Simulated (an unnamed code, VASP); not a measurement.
# Si: VASP beside the unnamed code

```
CELL_PARAMETERS angstrom
0.00000 2.70104 2.70104
2.70104 0.00000 2.70104
2.70104 2.70104 0.00000
ATOMIC_POSITIONS crystal
Si 0.00000 0.00000 0.00000
Si 0.25000 0.25000 0.25000
```

Alike in both runs: task single point; functional LDA; k mesh 10 × 10 × 10; no spin polarisation.

```csv
,VASP,unnamed code
version,VASP 6.6.1,unnamed code
potentials or method,"VASP PAW LDA potentials, release 64 (Si)","scalar-relativistic, plane waves, PAW"
plane-wave cutoff (eV),500,420
occupations,"gaussian, width 0.01 eV",fixed
valence electrons in the cell,8,8
```

```tsv
	VASP	unnamed code	unnamed code less VASP
gap on the k mesh at the Fermi level (eV)	0.45	0.45	+0.002
least direct gap on the mesh (eV)	2.53	2.53	+0.002
pressure (GPa)	0.0	0.0	-0.04
```

LDA's correlation is that of Perdew and Zunger in VASP and of Perdew and Wang (1992) in the unnamed code.

Run times:

- unnamed code: 1.2 s of wall time on 4 threads of an Arm Neoverse N1, started by `dft run input.yaml --threads 4 --pin off --max-ram 8192MiB --backend cpu --events-out ev --progress --plain --runs-dir out`.

Each run was timed once on a host shared with other jobs, which can slow it. A run may also have computed things that aren't shown. The unnamed code was a development build.
